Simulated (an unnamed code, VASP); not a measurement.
# One calculation of P, two programs

```
P
1.0
     0.00000   -4.81452    0.00000
    -4.81452    0.00000    0.00000
     0.00000    0.00000   -4.81474
P
8
Direct
  0.50000 0.50000 0.46365
  0.50000 0.50000 0.00000
  0.00000 0.50000 0.50000
  0.00000 0.50000 0.00000
  0.50000 0.00000 0.50000
  0.50000 0.00000 0.00000
  0.00000 0.00000 0.50000
  0.00000 0.00000 0.00000
```

Alike in both runs: task single point; functional PBE; dispersion D3(BJ); k mesh 12 × 12 × 12; occupations gaussian, width 0.15 eV; no spin polarisation.

```csv
,VASP,unnamed code
version,VASP 6.6.1,unnamed code
potentials or method,"VASP PAW PBE potentials, release 64 (P)","scalar-relativistic, plane waves, PAW"
plane-wave cutoff (eV),520,420
valence electrons in the cell,40,40
```

```csv
,VASP,unnamed code,unnamed code less VASP
gap on the k mesh at the Fermi level (eV),none,none,-
pressure (GPa),0.3,0.7,+0.34
"traceless stress, the component that is largest in VASP (GPa)",0.82,0.84,+0.024
rms of the force components (eV/Å),0.216,0.221,+0.0053
```

Atom by atom the forces differ by 0.009 eV/Å (rms over components). A gap of «none» marks a metal or a gap that the smearing closes.

Time and hardware:

- unnamed code: 32 s of wall time on 1 thread of an Intel Xeon Platinum 8488C (Sapphire Rapids), started by `dft run input.yaml --threads 1 --pin off --max-ram 2560MiB --backend cpu --events-out ev --progress --plain --runs-dir out`.

Each run was timed once on a shared host, so it is rough. A time includes anything else that the run computed. The unnamed code was a development build. These times show the scale of the cost.
